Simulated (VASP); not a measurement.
# As in VASP: notebook, part 2 of 2

VASP 6.6.1.

### 4 Single point, PBE

This run uses another cell than the first one.

The input, INCAR:

```
ALGO = Normal
DIPOL = 0.5 0.5 0.462
EDIFF = 1E-6
ENCUT = 400
GGA = PE
GGA_COMPAT = False
IDIPOL = 3
ISIF = 2
ISMEAR = -1
LASPH = True
LCHARG = False
LDIPOL = True
LREAL = False
LWAVE = False
NBANDS = 8
NELM = 120
NELMDL = -8
PREC = Accurate
SIGMA = 0.03
```

The input, KPOINTS:

```
k-points
0
Gamma
  12 12 1
```

The input, POSCAR:

```
As
1.0
    2.5758509724      0.0000000000      0.0000000000
    0.0000000000      2.5758509724      0.0000000000
    0.0000000000      0.0000000000     23.8000000000
As
1
Direct
    0.0000000000      0.0000000000      0.4621848740
```

Potentials or basis: VASP PAW PBE potentials, release 64 (As).

On the command line:

```
cat potpaw_PBE.64/As/POTCAR > POTCAR
mpirun -np 1 vasp_std > vasp.out
```

OUTCAR:

```text
EDIFF = 1E-6
   ENCUT = 400
   GGA = PE
   ISIF = 2
   ISMEAR = -1
   LASPH = True
   LREAL = False
   NELM = 120
   NELMDL = -8
   PREC = Accurate

 ion  position               nearest neighbor table
   1  0.000  0.000  0.462-

  LATTYP: Found a simple tetragonal cell.
 ALAT       =     2.5758509724
 C/A-ratio  =     9.2396649709

  Lattice vectors:

 A1 = (   2.5758509724,   0.0000000000,   0.0000000000)
 A2 = (   0.0000000000,   2.5758509724,   0.0000000000)
 A3 = (   0.0000000000,   0.0000000000,  23.8000000000)

Analysis of symmetry for initial positions (statically):
=====================================================================
 Subroutine PRICEL returns:
 Original cell was already a primitive cell.

 Routine SETGRP: Setting up the symmetry group for a
 simple tetragonal supercell.

 Subroutine GETGRP returns: Found 16 space group operations
 (whereof  8 operations were pure point group operations)
 out of a pool of 16 trial point group operations.

The static configuration has the point symmetry C_4v.
 The point group associated with its full space group is D_4h.

Analysis of symmetry for dynamics (positions and initial velocities):
=====================================================================
 Subroutine PRICEL returns:
 Original cell was already a primitive cell.

 Routine SETGRP: Setting up the symmetry group for a
 simple tetragonal supercell.

 Subroutine GETGRP returns: Found 16 space group operations
 (whereof  8 operations were pure point group operations)
 out of a pool of 16 trial point group operations.

The dynamic configuration has the point symmetry C_4v.
 The point group associated with its full space group is D_4h.

 Subroutine INISYM returns: Found 16 space group operations
 (whereof  8 operations are pure point group operations),
 and found     1 'primitive' translations

----------------------------------------------------------------------------------------

                                     Primitive cell

  volume of cell :     157.9132

  direct lattice vectors                    reciprocal lattice vectors
     2.575850972  0.000000000  0.000000000     0.388221217  0.000000000  0.000000000
[... 119 lines left out ...]
 NGX is ok and might be reduce to    18
   NGX =  9   NGY =  9   NGZ = 77

 dipolmoment           0.000000      0.000000     -0.000000 electrons x Angstroem

 number of electron       5.0000001 magnetization

 dipolmoment           0.000000      0.000000      0.000001 electrons x Angstroem

 Free energy of the ion-electron system (eV)
  ---------------------------------------------------
  ext. energy  EPLUGINS =         0.00000000
  ---------------------------------------------------
  free energy    TOTEN  =        -4.05061209 eV

  energy without entropy =       -4.04513046  energy(sigma->0) =       -4.04787127

 E-fermi :  -3.7164     XC(G=0):  -1.8821

 val. band max:       -3.7466682481   @ k =   0.2500   0.1667   0.0000
 cond. band min:      -3.6683342020   @ k =   0.5000   0.0000   0.0000
 fundamental gap:      0.0783340461
 Fermi energy:        -3.7164462506

 k-point     1 :       0.0000    0.0000    0.0000
  band No.  band energies     occupation
      1     -17.5258      2.00000
      2      -7.1879      2.00000
      3      -0.0670      0.00000
      4       1.0928      0.00000
      5       1.4053      0.00000
      6       2.0586      0.00000
      7       2.2622      0.00000
      8       3.1543      0.00000
[... 243 lines left out ...]
 k-point    24 :       0.4167    0.3333    0.0000
  band No.  band energies     occupation
      1     -11.8438      2.00000
      2      -6.7728      2.00000
      3      -3.6630      0.28801
      4      -2.0419      0.00000
      5       3.4521      0.00000
      6       4.5957      0.00000
      7       6.3834      0.00000
      8       7.2920      0.00000

 [... further k-points ...]

------------------------ aborting loop because EDIFF is reached ----------------------------------------

 vacuum level on the upper side and lower side of the slab       (xc-potential included)        -0.011        -0.011

  FORCE on cell =-STRESS in cart. coord.  units (eV):
  Direction    XX          YY          ZZ          XY          YZ          ZX
  --------------------------------------------------------------------------------------
  -------------------------------------------------------------------------------------
  Total        0.0438480      0.0438480     -0.0035346      0.0000000      0.0000000      0.0000000
  in kB        0.4448791      0.4448791     -0.0358621      0.0000000      0.0000000      0.0000000
  external PRESSURE =       0.2846320 kB  Pullay stress =       0.0000000 kB

 VOLUME and BASIS-vectors are now :
 -----------------------------------------------------------------------------
  energy-cutoff  :      400.00
  volume of cell :      157.91
      direct lattice vectors                 reciprocal lattice vectors
     2.575850972  0.000000000  0.000000000     0.388221217  0.000000000  0.000000000
     0.000000000  2.575850972  0.000000000     0.000000000  0.388221217  0.000000000
     0.000000000  0.000000000 23.800000000     0.000000000  0.000000000  0.042016807

 POSITION                                       TOTAL-FORCE (eV/Angst)
 -----------------------------------------------------------------------------------
      0.00000      0.00000     11.00000         0.000000      0.000000      0.000000
 -----------------------------------------------------------------------------------
    total drift:                                0.000000     -0.000000      0.000005

  FREE ENERGIE OF THE ION-ELECTRON SYSTEM (eV)
  ---------------------------------------------------
  free  energy   TOTEN  =        -4.0506120854 eV

  energy  without entropy=       -4.0451304633  energy(sigma->0) =       -4.04787127

 vacuum level on the upper side and lower side of the slab         1.322         1.322
```

OSZICAR:

```text
N       E                     dE             d eps       ncg     rms          rms(c)
DAV:   1     0.266351556504E+02    0.26635E+02   -0.13864E+03   448   0.296E+02
DAV:   2    -0.231308054071E+01   -0.28948E+02   -0.21476E+02   632   0.490E+01
DAV:   3    -0.404357747406E+01   -0.17305E+01   -0.17219E+01   536   0.208E+01
[... 13 lines left out ...]
DAV:  17    -0.405058630510E+01   -0.18746E-04   -0.61491E-07   568   0.240E-03    0.769E-04
DAV:  18    -0.405060691010E+01   -0.20605E-04   -0.18180E-06   528   0.316E-03    0.309E-04
DAV:  19    -0.405061033703E+01   -0.34269E-05   -0.12260E-07   640   0.896E-04    0.327E-04
DAV:  20    -0.405061186949E+01   -0.15325E-05   -0.50354E-08   576   0.552E-04    0.970E-05
DAV:  21    -0.405061208540E+01   -0.21590E-06   -0.25454E-09   568   0.136E-04
   1 F= -.40506121E+01 E0= -.40478713E+01  d E =-.548162E-02
```

Wall time 46 s (1 thread of Intel Xeon 8481C, shared host); peak memory 0.22 GiB.

What came out:

```
Free energy            : -4.0506 eV
Band gap on the k mesh : zero (an odd number of electrons rules out a gap without spin polarisation)
```

Caveat: an odd number of electrons without spin polarisation forces a metal; a magnetic or distorted state may lie lower.

### 5 Single point, PBE (plane stretched by 0.92)

The input, INCAR:

```
SYSTEM = As
PREC = Accurate
ENCUT = 400
EDIFF = 1E-6
ISMEAR = -1
SIGMA = 0.03
LREAL = .FALSE.
LASPH = .TRUE.
NELM = 120
ALGO = Normal
ISIF = 2
LWAVE = .FALSE.
LCHARG = .FALSE.
LDIPOL = .TRUE.
IDIPOL = 3
DIPOL = 0.5 0.5 0.500
GGA = PE
NBANDS = 8
GGA_COMPAT = .FALSE.
NELMDL = -8
```

The input, KPOINTS:

```
Automatic mesh
0
G
  13 13 1
  0 0 0
```

The input, POSCAR:

```
As
1.0
    2.3697828946      0.0000000000      0.0000000000
    0.0000000000      2.3697828946      0.0000000000
    0.0000000000      0.0000000000     16.0000000000
As
1
Direct
    0.0000000000      0.0000000000      0.5000000000
```

On the command line:

```
cat potpaw_PBE.64/As/POTCAR > POTCAR
mpirun -np 1 vasp_std > vasp.out
```

Run time: 13 s. Hardware: 1 thread of Intel Xeon 8481C, shared host; peak memory 0.16 GiB.

The run converged. Its results:

```yaml
Free_energy: -3.7711 eV
Band_gap_on_the_k_mesh: zero (an odd number of electrons rules out a gap without spin polarisation)
```

Levels at points of the mesh, in eV from the Fermi level:
```
           k point  band 1  band 2  band 3  band 4  band 5
(0.00, 0.00, 0.00)  -15.96   -4.90    2.99    4.46    4.91
```

Caveat: the cell differs from its parent crystal (plane stretched by 0.92); an odd number of electrons without spin polarisation forces a metal; a magnetic or distorted state may lie lower.

### 6 The runs side by side

```csv
task,cell,k mesh,cutoff (eV),gap on the mesh (eV)
relaxation of cell and atoms,"relaxed from a = 2.380, b = 2.380, c = 22.000 Å, 1 atom",12 × 12 × 1,500,none
single point,"a = 2.499, b = 2.499, c = 16.000 Å, 1 atom",12 × 12 × 1,400,none
single point,"a = 2.576, b = 2.576, c = 23.800 Å, 1 atom",12 × 12 × 1,400,none
single point,"a = 2.370, b = 2.370, c = 16.000 Å, 1 atom",13 × 13 × 1,400,none
```

Alike in all rows: level PBE; potentials or basis VASP PAW PBE potentials, release 64 (As); no spin polarisation; smearing fermi-dirac 0.03 eV.

Caveats: an odd number of electrons without spin polarisation forces a metal; a magnetic or distorted state may lie lower.

Absolute energies hang on the potentials; compare differences alone.

The gap in the log of VASP goes by the Fermi energy; the results here count the filled bands.